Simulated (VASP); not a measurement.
Input of a VASP 6.6.1 run:

INCAR

```
PREC = Accurate
ENCUT = 500
EDIFF = 1E-6
ISMEAR = 1
SIGMA = 0.001
LREAL = F
LASPH = T
NELM = 120
ALGO = Normal
ISIF = 2
LWAVE = F
LCHARG = T
GGA = PE
LELF = T
LVHAR = T
NBANDS = 21
GGA_COMPAT = F
```

File KPOINTS:

```
Automatic mesh
0
Gamma
  6 6 6
```

POSCAR

```
BiB2As
1.0
    1.8177519243      1.0494795628      5.9627434043
   -1.8177519243      1.0494795628      5.9627434043
    0.0000000000     -2.0989591256      5.9627434043
As Bi B
1 1 2
Direct
    0.0019147743      0.0019147743      0.0019147743
    0.4992215511      0.4992215511      0.4992215511
    0.6326636107      0.6326636107      0.6326636107
    0.1162000639      0.1162000639      0.1162000639
```

Potentials or basis: VASP PAW PBE potentials, release 64 (As, Bi_d, B).

Run with:

```bash
$ cat potpaw_PBE.64/As/POTCAR potpaw_PBE.64/Bi_d/POTCAR potpaw_PBE.64/B/POTCAR > POTCAR
$ mpirun -np 1 vasp_std > vasp.out
```

Question: Estimate the pressure.

Answer: 1.7 GPa.

Question: What does it give for the largest force?

Answer: 0.108 eV/Å.

Question: What does it give for the band gap on the k mesh?

Answer: 0.37 eV (least direct gap 0.54 eV).

Forces on the atoms (eV/Å):
```
As   0.000  0.000 -0.108
Bi   0.000  0.000  0.053
B    0.000  0.000  0.017
B    0.000  0.000  0.038
```

Caveat: spin-orbit coupling is left out, which moves the levels of the heavy elements. A k mesh can miss the band edges.

The PBE single point behind this (4 atoms in its input) took 2 min of wall time on one MPI rank of Intel Xeon 8481C. The host was shared with other jobs.
